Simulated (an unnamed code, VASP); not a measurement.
# GaSb in VASP and in the unnamed code

```
Ga Sb
1.0
     0.00000    3.09400    3.09400
     3.09400    0.00000    3.09400
     3.09400    3.09400    0.00000
Ga Sb
1 1
Cartesian
  0.0000 0.0000 0.0000
  1.5470 1.5470 1.5470
```

Alike in both runs: task single point; functional r2SCAN; k mesh 8 × 8 × 8; occupations gaussian, width 0.2406 eV; non-collinear spin, spin-orbit coupling.

|  | VASP | unnamed code |
| --- | --- | --- |
| version | VASP 6.6.1 | unnamed code |
| potentials or method | VASP PAW PBE potentials, release 64 (Ga_d, Sb) | PAW plane waves |
| plane-wave cutoff (eV) | 520 | 500 |
| valence electrons in the cell | 18 | 28 |

```csv
,VASP,unnamed code,unnamed code less VASP
pressure (GPa),-1.2,-1.3,-0.10
```

VASP's potentials were made for PBE, not for r2SCAN. VASP's potentials hold 18 valence electrons a cell and the unnamed code's 28, so a difference there can come from the potentials and not from the codes.

Time and hardware:

- unnamed code: 39 s of wall time on 2 threads of an Arm Neoverse V2, started by `dft run input.yaml --threads 2 --pin off --max-ram 5120MiB --backend cpu --events-out ev --progress --plain --runs-dir out`.

Each run was timed once on a shared host, so it is rough. A time includes anything else that the run computed. The unnamed code was a development build.
